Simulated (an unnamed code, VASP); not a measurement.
# Ba: VASP beside the unnamed code

```xyz
1
Lattice="-2.4625 2.4625 2.5000 2.4625 -2.4625 2.5000 2.4625 2.4625 -2.5000" Properties=species:S:1:pos:R:3 pbc="T T T"
Ba    0.0000    0.0000    0.0000
```

Change from the starting cell: strain -0.015 along x and y, +0.000 along z, atoms carried along.

Alike in both runs: task single point; functional PBE; k mesh 14 × 14 × 14; occupations gaussian, width 0.15 eV; no spin polarisation.

|  | VASP | unnamed code |
| --- | --- | --- |
| version | VASP 6.6.1 | unnamed code |
| potentials or method | VASP PAW PBE potentials, release 64 (Ba_sv) | scalar-relativistic, plane waves, PAW |
| plane-wave cutoff (eV) | 520 | 420 |
| valence electrons in the cell | 10 | 10 |

VASP gave:

| Item | Value |
| --- | --- |
| gap on the k mesh at the Fermi level (eV) | none |
| pressure (GPa) | 0.5 |
| traceless stress, the component that is largest in VASP (GPa) | -0.05 |

**Question.** What did the unnamed code give for the same quantities?

**Answer.** gap on the k mesh at the Fermi level (eV): none; pressure (GPa): 0.4; traceless stress, the component that is largest in VASP (GPa): -0.05.

A gap of «none» marks a metal or a gap that the smearing closes. With one functional, cell and mesh, what is left measures potentials, basis and numerics.

Spin-orbit coupling is off throughout.

Run times:

- unnamed code: 10 s of wall time on 1 thread of a virtual AMD Turin (Zen 5), started by `dft run input.yaml --threads 1 --pin off --max-ram 2560MiB --backend cpu --events-out ev --progress --plain --runs-dir out`.

Each run was timed once on a shared host, so it is rough. A time includes anything else that the run computed. The unnamed code was a development build.
